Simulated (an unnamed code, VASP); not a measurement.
Two plane-wave programs on P

```xyz
4
Lattice="3.1195 0.0000 0.0000 0.0000 33.1142 0.0000 0.0000 0.0000 4.8637" Properties=species:S:1:pos:R:3 pbc="T T T"
P     0.0000   32.1294    2.8800
P     0.0000    0.9848    1.9837
P     1.5598    0.9848    0.4482
P     1.5598   32.1294    4.4155
```

Change from the starting cell: strain -0.050 along x and y, +0.050 along z, atoms carried along.

Alike in both runs: task single point; functional r2SCAN; k mesh 8 × 1 × 6; occupations gaussian, width 0.05 eV; no spin polarisation.

|  | VASP | unnamed code |
| --- | --- | --- |
| version | VASP 6.6.1 | unnamed code |
| potentials or method | VASP PAW PBE potentials, release 64 (P) | scalar-relativistic, plane waves, PAW |
| plane-wave cutoff (eV) | 520 | 500 |
| valence electrons in the cell | 20 | 20 |

The unnamed code gave:

* gap on the k mesh at the Fermi level (eV): 1.32
* least direct gap on the mesh (eV): 1.51
* rms of the force components (eV/Å): 0.659

Q: Estimate VASP's values.

A: gap on the k mesh at the Fermi level (eV): 1.36; least direct gap on the mesh (eV): 1.54; rms of the force components (eV/Å): 0.650.

VASP's potentials were made for PBE, not for r2SCAN. Atom by atom the forces differ by 0.065 eV/Å (rms over components).

Time and hardware:

|  | VASP | unnamed code |
| --- | --- | --- |
| wall time | not given | 60 s |
| run on | 1 core | 1 thread |
| processor | Intel Xeon 6975P-C (Granite Rapids) | Intel Xeon at 2.5 GHz (Skylake/Cascade Lake) |
| launch command | `mpirun -np 1 vasp_std > vasp.out` | `dft run input.yaml --threads 1 --pin off --max-ram 2560MiB --backend cpu --events-out ev --progress --plain --runs-dir out` |

Each time is that of a single run on a shared host, so it is rough. A time includes anything else that the run computed. The unnamed code was a development build.
